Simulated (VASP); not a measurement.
Set up this calculation in VASP 6.6.1, as the native input.

```
Task                   : single point
Functional             : PBEsol
Potentials or basis    : VASP PAW PBE potentials, release 64 (Mg, S)
Cutoff                 : 600 eV
k mesh                 : 6 × 4 × 6
Occupations            : gaussian, width 0.02 eV
Spin                   : no spin polarisation
Dipole correction      : no
Further INCAR settings : ALGO = Normal; EDIFF = 1e-06; NBANDS = 16
```

The structure of MgS lies in POSCAR:

```
MgS
1.0
    3.9962471722      0.0000000000      0.0000000000
    0.0000000000      5.6515469315      0.0000000000
    0.0000000000      0.0000000000      3.9962471722
Mg S
2 2
Direct
    0.0000000000      0.0000000000      0.0000000000
    0.5000000000      0.5000000000      0.5000000000
    0.5000000000      0.2500000000      0.0000000000
    0.0000000000      0.7500000000      0.5000000000
```

These files were run (other wordings do the same):

INCAR

```
SYSTEM = MgS
PREC = Accurate ; ENCUT = 600
EDIFF = 1E-6 ; ISMEAR = 0
SIGMA = 0.02 ; LREAL = .False.
LASPH = .True. ; NELM = 120
ALGO = Normal ; ISIF = 2
LWAVE = .False. ; LCHARG = .False.
GGA = PS ; NBANDS = 16
GGA_COMPAT = .False.
```

KPOINTS

```
regular mesh
0
Gamma
  6 4 6
  0 0 0
```

Potentials or basis: VASP PAW PBE potentials, release 64 (Mg, S).

Launch:

```bash
$ cat potpaw_PBE.64/Mg/POTCAR potpaw_PBE.64/S/POTCAR > POTCAR
$ mpirun -np 1 vasp_std > vasp.out
```

It gave:

```
Pressure               : -0.1 GPa
Band gap on the k mesh : 3.32 eV
```

Caveat: the PAW data sets were made with another functional, which shifts forces and pressure a little.

Wall time 47 s on 1 thread of Intel Xeon 8481C, with other jobs on the host, peak memory 0.23 GiB.
